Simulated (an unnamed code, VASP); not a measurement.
Two plane-wave programs on Li2Se

Contents of POSCAR:

```
Li2Se
1.0
    0.0000000000      3.0024997683      3.0024997683
    3.0024997683      0.0000000000      3.0024997683
    3.0024997683      3.0024997683      0.0000000000
Li Se
2 1
Direct
    0.2500000000      0.2500000000      0.2500000000
    0.7500000000      0.7500000000      0.7500000000
    0.0000000000      0.0000000000      0.0000000000
```

The input INCAR.step1:

```
SYSTEM = Li2Se
PREC = Accurate
ENCUT = 650
EDIFF = 1E-5
ISMEAR = 0
SIGMA = 0.05
LREAL = .FALSE.
LASPH = .TRUE.
NELM = 120
ALGO = Normal
ISIF = 2
LWAVE = .TRUE.
LCHARG = .FALSE.
NBANDS = 13
GGA = PE
GGA_COMPAT = .FALSE.
```

Contents of INCAR.step2:

```
SYSTEM = Li2Se
PREC = Accurate
ENCUT = 650
EDIFF = 1E-6
ISMEAR = 0
SIGMA = 0.05
LREAL = .FALSE.
LASPH = .TRUE.
NELM = 120
ALGO = Normal
ISIF = 2
LWAVE = .FALSE.
LCHARG = .FALSE.
GGA = PE
LHFCALC = .TRUE.
AEXX = 0.1
HFSCREEN = 0.20787
PRECFOCK = Normal
NBANDS = 13
ISTART = 1
GGA_COMPAT = .FALSE.
```

KPOINTS

```
regular mesh
0
G
  4 4 4
  0 0 0
```

Input for the unnamed code:

```yaml
crystal:
  lattice:
    - [0.0, 3.0024997683, 3.0024997683]
    - [3.0024997683, 0.0, 3.0024997683]
    - [3.0024997683, 3.0024997683, 0.0]
  atoms:
    - { symbol: Li, position: [0.25, 0.25, 0.25] }
    - { symbol: Li, position: [0.75, 0.75, 0.75] }
    - { symbol: Se, position: [0.0, 0.0, 0.0] }
basis:
  ecutwfc: 420
  ecutrho_ratio: 4
kpoints:
  mp_grid: { grid: [4, 4, 4] }
hamiltonian:
  xc: { preset: hse06, exx: { coeff: 0.1, omega: 0.20787 } }
scf:
  occupations: { method: gaussian, width: 0.05 }
  n_extra_bands: 10
output:
  forces: true
  stress: true
  eigenvalues: true
  populations: true
  dos: { projected: true, de: 0.02 }
```

Alike in both runs: task single point; functional PBE-based screened hybrid with a share of 0.1 of exact exchange and HFSCREEN = 0.20787; k mesh 4 × 4 × 4; occupations gaussian, width 0.05 eV; no spin polarisation.

|  | VASP | unnamed code |
| --- | --- | --- |
| version | VASP 6.6.1 | unnamed code |
| potentials or method | VASP PAW PBE potentials, release 64 (Li_sv, Se) | scalar-relativistic, plane waves, PAW |
| plane-wave cutoff (eV) | 650 | 420 |
| valence electrons in the cell | 12 | 22 |

```csv
,VASP,unnamed code,unnamed code less VASP
gap on the k mesh at the Fermi level (eV),3.31,3.31,+0.001
least direct gap on the mesh (eV),3.77,3.76,-0.007
pressure (GPa),-0.3,-0.2,+0.15
```

VASP's potentials were made for PBE, not for PBE-based screened hybrid. With one functional, cell and mesh, what is left measures potentials, basis and numerics. VASP's potentials hold 12 valence electrons a cell and the unnamed code's 22, so a difference there can come from the potentials and not from the codes. The unnamed code's warnings: stress exchange threshold loose, stress scf threshold loose.

The k mesh is coarse, so the values compare programs but aren't converged.

How long it took:

- unnamed code: 5.3 s of wall time on 4 threads of an Arm Neoverse V1, started by `dft run input.yaml --threads 4 --pin off --max-ram 8192MiB --backend cpu --events-out ev --progress --plain --runs-dir out`.

Each time is that of a single run on a shared host, so it is rough. A run may also have computed things that aren't shown. The unnamed code was a development build.
